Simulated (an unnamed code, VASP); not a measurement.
HfH2: VASP beside the unnamed code

Contents of INCAR:

```
SYSTEM = HfH2
  PREC = Accurate
  ENCUT = 520
  EDIFF = 1E-6
  ISMEAR = -1
  SIGMA = 0.03
  LREAL = .False.
  LASPH = .True.
  NELM = 100
  ALGO = Normal
  ISIF = 2
  LWAVE = .False.
  LCHARG = .False.
  NBANDS = 13
```

The input KPOINTS:

```
Automatic mesh
0
Gamma
  12 12 12
  0 0 0
```

POSCAR

```
HfH2
1.0
   -1.7273285074      1.7273285074      2.1658653309
    1.7273285074     -1.7273285074      2.1658653309
    1.7273285074      1.7273285074     -2.1658653309
Hf H
1 2
Direct
    0.0000000000      0.0000000000      0.0000000000
    0.7500000000      0.2500000000      0.5000000000
    0.2500000000      0.7500000000      0.5000000000
```

Input for the unnamed code:

```yaml
crystal:
  lattice:
    - [-1.7273285074, 1.7273285074, 2.1658653309]
    - [1.7273285074, -1.7273285074, 2.1658653309]
    - [1.7273285074, 1.7273285074, -2.1658653309]
  atoms:
    - { symbol: Hf, position: [0.0, 0.0, 0.0] }
    - { symbol: H, position: [0.75, 0.25, 0.5] }
    - { symbol: H, position: [0.25, 0.75, 0.5] }
kpoints:
  mp_grid: { grid: [12, 12, 12] }
  band_path:
    path:
      - [0.0, 0.0, 0.0]
      - [0.0, 0.0, 0.5]
      - [0.25, 0.25, 0.25]
      - [0.0, 0.5, 0.0]
      - [0.0, 0.0, 0.0]
      - [0.5, 0.5, -0.5]
      - [0.4090109348, 0.5909890652, -0.4090109348]
      - [-0.4090109348, 0.4090109348, 0.4090109348]
      - [0.0, 0.0, 0.0]
    npoints: 5
scf:
  occupations: { method: fermi_dirac, width: 0.03 }
hamiltonian:
  xc: lda
  pseudopotentials: { kind: all_electron, lapw: { basis_error: 0.0005 } }
output:
  forces: true
  stress: true
  eigenvalues: true
```

Change from the starting cell: volume scaled by 0.98.

Alike in both runs: task single point; functional LDA; k mesh 12 × 12 × 12; occupations fermi-dirac, width 0.03 eV; no spin polarisation.

|  | VASP | unnamed code |
| --- | --- | --- |
| version | VASP 6.6.1 | unnamed code |
| potentials or method | VASP PAW LDA potentials, release 64 (Hf_pv, H), cutoff 520 eV | all-electron LAPW, scalar-relativistic |

VASP gave:

| Property | Result |
| --- | --- |
| pressure (GPa) | -5.7 |
| traceless stress, the component that is largest in VASP (GPa) | -0.95 |

Problem. Which values does the unnamed code return?

Solution. Pressure (GPa): -5.6; traceless stress, the component that is largest in VASP (GPa): -0.96.

LDA's correlation is that of Perdew and Zunger in VASP and of Perdew and Wang (1992) in the unnamed code. The unnamed code ran all-electron here, and VASP with PAW potentials.

Spin-orbit coupling is off throughout.

Time and hardware:

|  | VASP | unnamed code |
| --- | --- | --- |
| wall time | not given | 40 s |
| run on | 1 core | 1 thread |
| processor | Intel Xeon Platinum 8488C (Sapphire Rapids) | Arm Neoverse V2 |
| launch command | `mpirun -np 1 vasp_std > vasp.out` | `dft run input.yaml --threads 1 --pin off --max-ram 4096MiB --backend cpu --events-out ev --progress --plain --runs-dir out` |

Each run was timed once on a shared host, so it is rough. A time includes anything else that the run computed. The unnamed code was a development build.
